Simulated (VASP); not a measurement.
# Cu2O (Pn-3m) in VASP: notebook, part 3 of 3

VASP 6.6.1.

**5. Single point, r2SCAN+D4**

This run uses another cell than the first one, of 13.40 Å³/atom.

File POSCAR:

```
Cu2O
1.0
    4.3160590603      0.0000000000      0.0000000000
    0.0000000000      4.3160590603      0.0000000000
    0.0000000000      0.0000000000      4.3160590603
Cu O
4 2
Direct
    0.7500000000      0.2500000000      0.7500000000
    0.7500000000      0.7500000000      0.2500000000
    0.2500000000      0.7500000000      0.7500000000
    0.2500000000      0.2500000000      0.2500000000
    0.5000000000      0.5000000000      0.5000000000
    0.0000000000      0.0000000000      0.0000000000
```

File INCAR.step1:

```
  PREC = Accurate
  ENCUT = 660
  ISMEAR = -1
  SIGMA = 0.05
  LREAL = F
  LASPH = T
  NELM = 120
  NBANDS = 37
  GGA = PE
  ALGO = Normal
  EDIFF = 1E-5
  LWAVE = T
  LCHARG = F
  GGA_COMPAT = F
```

File INCAR.step2:

```
  PREC = Accurate
  ENCUT = 660
  EDIFF = 1E-6
  ISMEAR = -1
  SIGMA = 0.05
  LREAL = F
  LASPH = T
  NELM = 120
  ALGO = Normal
  ISIF = 2
  LWAVE = F
  LCHARG = F
  METAGGA = R2SCAN
  LMIXTAU = T
  IVDW = 13
  VDW_S6 = 1.0
  VDW_S8 = 0.6018749
  VDW_A1 = 0.51559235
  VDW_A2 = 5.77342911
  NBANDS = 37
  ISTART = 1
  GGA_COMPAT = F
```

File KPOINTS:

```
Automatic mesh
0
Gamma
  6 6 6
```

Potentials or basis: VASP PAW PBE potentials, release 64 (Cu, O).

Command:

```console
> cat potpaw_PBE.64/Cu/POTCAR potpaw_PBE.64/O/POTCAR > POTCAR
> cp INCAR.step1 INCAR
> mpirun -np 1 vasp_std > vasp.out
> cp INCAR.step2 INCAR
> mpirun -np 1 vasp_std > vasp.out
```

OUTCAR:

```text
PREC = Accurate
   ENCUT = 660
   EDIFF = 1E-6
   ISMEAR = -1
   LREAL = F
   LASPH = T
   NELM = 120
   ISIF = 2
   METAGGA = R2SCAN
   IVDW = 13
   ISTART = 1

 ion  position               nearest neighbor table
   1  0.750  0.250  0.750-   5 1.87   6 1.87
   2  0.750  0.750  0.250-   5 1.87   6 1.87
   3  0.250  0.750  0.750-   5 1.87   6 1.87
   4  0.250  0.250  0.250-   5 1.87   6 1.87
   5  0.500  0.500  0.500-   1 1.87   2 1.87   3 1.87   4 1.87
   6  0.000  0.000  0.000-   1 1.87   2 1.87   3 1.87   4 1.87

  LATTYP: Found a simple cubic cell.
 ALAT       =     4.3160590603

  Lattice vectors:

 A1 = (   4.3160590603,   0.0000000000,   0.0000000000)
 A2 = (   0.0000000000,   4.3160590603,   0.0000000000)
 A3 = (   0.0000000000,   0.0000000000,   4.3160590603)

Analysis of symmetry for initial positions (statically):
=====================================================================
 Subroutine PRICEL returns:
 Original cell was already a primitive cell.

 Routine SETGRP: Setting up the symmetry group for a
 simple cubic supercell.

 Subroutine GETGRP returns: Found 48 space group operations
 (whereof 24 operations were pure point group operations)
 out of a pool of 48 trial point group operations.

The static configuration has the point symmetry T_d .
 The point group associated with its full space group is O_h .

Analysis of symmetry for dynamics (positions and initial velocities):
=====================================================================
 Subroutine PRICEL returns:
 Original cell was already a primitive cell.

 Routine SETGRP: Setting up the symmetry group for a
 simple cubic supercell.

 Subroutine GETGRP returns: Found 48 space group operations
 (whereof 24 operations were pure point group operations)
 out of a pool of 48 trial point group operations.

The dynamic configuration has the point symmetry T_d .
 The point group associated with its full space group is O_h .

 Subroutine INISYM returns: Found 48 space group operations
 (whereof 24 operations are pure point group operations),
 and found     1 'primitive' translations

----------------------------------------------------------------------------------------

                                     Primitive cell

  volume of cell :      80.4011

  direct lattice vectors                    reciprocal lattice vectors
     4.316059060  0.000000000  0.000000000     0.231692844  0.000000000  0.000000000
     0.000000000  4.316059060  0.000000000     0.000000000  0.231692844  0.000000000
     0.000000000  0.000000000  4.316059060     0.000000000  0.000000000  0.231692844

  length of vectors
     4.316059060  4.316059060  4.316059060     0.231692844  0.231692844  0.231692844

  position of ions in fractional coordinates (direct lattice)
     0.750000000  0.250000000  0.750000000
     0.750000000  0.750000000  0.250000000
     0.250000000  0.750000000  0.750000000
     0.250000000  0.250000000  0.250000000
     0.500000000  0.500000000  0.500000000
     0.000000000  0.000000000  0.000000000

  ion indices of the primitive-cell ions
   primitive index   ion index
[... 29 lines left out ...]
 ===========================================

 Found     20 irreducible k-points:

 Following reciprocal coordinates:
            Coordinates               Weight
  0.000000  0.000000  0.000000      1.000000
  0.166667  0.000000  0.000000      6.000000
  0.333333  0.000000  0.000000      6.000000
  0.500000  0.000000  0.000000      3.000000
  0.166667  0.166667  0.000000     12.000000
  0.333333  0.166667  0.000000     24.000000
[... 12 lines left out ...]
  0.500000  0.500000  0.333333      6.000000
  0.500000  0.500000  0.500000      1.000000
   k-points           NKPTS =     20   k-points in BZ     NKDIM =     20   number of bands    NBANDS=     37
   number of dos      NEDOS =    301   number of ions     NIONS =      6
   total plane-waves  NPLWV =  46656
   dimension x,y,z NGX =    36 NGY =   36 NGZ =   36
   dimension x,y,z NGXF=    72 NGYF=   72 NGZF=   72
   ions per type =               4   2
   NGX,Y,Z   is equivalent  to a cutoff of  13.87, 13.87, 13.87 a.u.
   NGXF,Y,Z  is equivalent  to a cutoff of  27.73, 27.73, 27.73 a.u.
 SYSTEM =  unknown system
   PREC   = accura    normal or accurate (medium, high low for compatibility)
   ISTART =      1    job   : 0-new  1-cont  2-samecut
   ICHARG =      0    charge: 1-file 2-atom 10-const
   ISPIN  =      1    spin polarized calculation?
   LNONCOLLINEAR =      F non collinear calculations
   LSORBIT =      F    spin-orbit coupling
   LASPH  =      T    aspherical Exc in radial PAW
   ENCUT  =  660.0 eV  48.51 Ry    6.96 a.u.   9.04  9.04  9.04*2*pi/ulx,y,z
   NELM   =    120;   NELMIN=  2; NELMDL=  0     # of ELM steps
   EDIFF  = 0.1E-05   stopping-criterion for ELM
   LREAL  =      F    real-space projection
   EDIFFG = 0.1E-04   stopping-criterion for IOM
   NSW    =      0    number of steps for IOM
   IBRION =     -1    ionic relax: 0-MD 1-quasi-New 2-CG
   NFREE  =      0    steps in history (QN), initial steepest desc. (CG)
   ISIF   =      2    stress and relaxation
   ISYM   =      2    0-nonsym 1-usesym 2-fastsym
   POTIM  = 0.5000    time-step for ionic-motion
   TEBEG  =    0.0;   TEEND  =   0.0 temperature during run
   PSTRESS=    0.0 pullay stress
   NELECT =      56.0000    total number of electrons
   NUPDOWN=      -1.0000    fix difference up-down
   EMIN   =  10.00;   EMAX   =-10.00  energy-range for DOS
   EFERMI =   0.00;   METHOD = LEGACY
   ISMEAR =    -1;   SIGMA  =   0.05  broadening in eV -4-tet -1-fermi 0-gaus
   EFERMI_NEDOS =   21; number of points for ismear=-14 and -15
   IALGO  =     38    algorithm
   IMIX   =      4    mixing-type and parameters
     AMIX     =   0.40;   BMIX     =  1.00
     AMIX_MAG =   1.60;   BMIX_MAG =  1.00
  volume/ion in A,a.u.               =      13.40        90.43
  Fermi-wavevector in a.u.,A,eV,Ry     =   1.451165  2.742304 28.652235  2.105880
  Thomas-Fermi vector in A             =   2.568694
   LORBIT       =      0    0 simple, 1 ext, 2 COOP (PROOUT), +10 PAW based schemes
   METAGGA = R2SCAN    functional components
   LHFCALC =     F    Hartree Fock is set to
   AEXX    =    0.0000 exact exchange contribution
   IVDW    =    13    specifies the selected vdW correction
   LEPSILON=     F    determine dielectric tensor
   LRPA    =     F    only Hartree local field effects (RPA)
 non-spin polarized calculation
  energy-cutoff  :      660.00
  volume of cell :       80.40
 maximum number of plane-waves:      3136
   NGX = 19   NGY = 19   NGZ = 19

 number of electron      55.9999963 magnetization

 Free energy of the ion-electron system (eV)
  ---------------------------------------------------
  ext. energy  EPLUGINS =         0.00000000
  ---------------------------------------------------
  free energy    TOTEN  =       -58.17453711 eV

  energy without entropy =      -58.17451194  energy(sigma->0) =      -58.17452452

 E-fermi :   4.5503     XC(G=0): -11.4018

 val. band max:        4.1600640142   @ k =   0.0000   0.0000   0.0000
 cond. band min:       4.8395537385   @ k =   0.0000   0.0000   0.0000
 fundamental gap:      0.6794897244
 Fermi energy:         4.5503245867

 k-point     1 :       0.0000    0.0000    0.0000
  band No.  band energies     occupation
      1     -16.8129      2.00000
      2     -16.1784      2.00000
      3      -2.9498      2.00000
      4      -2.9498      2.00000
      5      -2.9498      2.00000
      6      -0.6315      2.00000
[... 789 lines left out ...]
     36      12.0391      0.00000
     37      18.4586      0.00000

------------------------ aborting loop because EDIFF is reached ----------------------------------------

  DFT-D4 for vdW energy calculation

  Edisp (eV):   -0.71440

  FORCE on cell =-STRESS in cart. coord.  units (eV):
  Direction    XX          YY          ZZ          XY          YZ          ZX
  --------------------------------------------------------------------------------------
  -------------------------------------------------------------------------------------
  Total      -3.13903    -3.13903    -3.13903    -0.00000    -0.00000     0.00000
  in kB     -62.55239   -62.55239   -62.55239    -0.00000    -0.00000     0.00000
  external pressure =      -62.55 kB  Pullay stress =        0.00 kB

 VOLUME and BASIS-vectors are now :
 -----------------------------------------------------------------------------
  energy-cutoff  :      660.00
  volume of cell :       80.40
      direct lattice vectors                 reciprocal lattice vectors
     4.316059060  0.000000000  0.000000000     0.231692844  0.000000000  0.000000000
     0.000000000  4.316059060  0.000000000     0.000000000  0.231692844  0.000000000
     0.000000000  0.000000000  4.316059060     0.000000000  0.000000000  0.231692844

 POSITION                                       TOTAL-FORCE (eV/Angst)
 -----------------------------------------------------------------------------------
      3.23704      1.07901      3.23704        -0.000000      0.000000     -0.000000
      3.23704      3.23704      1.07901         0.000000     -0.000000     -0.000000
      1.07901      3.23704      3.23704         0.000000     -0.000000      0.000000
      1.07901      1.07901      1.07901         0.000000      0.000000      0.000000
      2.15803      2.15803      2.15803        -0.000000      0.000000      0.000000
      0.00000      0.00000      0.00000        -0.000000      0.000000      0.000000
 -----------------------------------------------------------------------------------
    total drift:                                0.000000      0.000000      0.000000

  FREE ENERGIE OF THE ION-ELECTRON SYSTEM (eV)
  ---------------------------------------------------
  free  energy   TOTEN  =       -58.8889356241 eV

  energy  without entropy=      -58.8889104597  energy(sigma->0) =      -58.88892304
```

Run time: 5.6 min. Hardware: 1 thread of Intel Xeon 8259CL, shared host; peak memory 0.25 GiB.

Results:

* Free energy: -58.8889 eV
* Pressure: -6.3 GPa
* Band gap on the k mesh: 0.68 eV
* Dispersion energy per atom: -0.119 eV

Caveat: the cell stands under tension; the PAW data sets were made with another functional, which shifts forces and pressure a little.

**6. Summary**

| cell | gap on the mesh (eV) | pressure (GPa) |
| --- | --- | --- |
| a = 4.231 Å, 6 atoms | 0.81 | 0.8 |
| a = 4.260 Å, 6 atoms | 0.77 | -1.8 |
| a = 4.288 Å, 6 atoms | 0.72 | -4.2 |
| a = 4.316 Å, 6 atoms | 0.68 | -6.3 |

Alike in all rows: task single point; level r2SCAN+D4; potentials or basis VASP PAW PBE potentials, release 64 (Cu, O); no spin polarisation; k mesh 6 × 6 × 6; cutoff (eV) 660; smearing fermi-dirac 0.05 eV.

Caveats: the PAW data sets were made with another functional, which shifts forces and pressure a little; the cell stands under tension (at least some runs).

Absolute energies hang on the potentials; compare differences alone.

**7. How close it comes**

Step 2. A measured gap of Cu2O is 2.17 eV (direct; quoted in “Importance of surface oxygen vacancies for ultrafast hot carrier relaxation and transport in Cu2O”, 2021, arxiv:2103.03167); the calculated 0.81 eV misses it by -1.36 eV. So large a miss can be the level of theory's own, or it may mean another phase, state or a wrong row. The value is that of r2SCAN+D4 on a finite k mesh, which can miss the band edges, without temperature or zero-point motion.
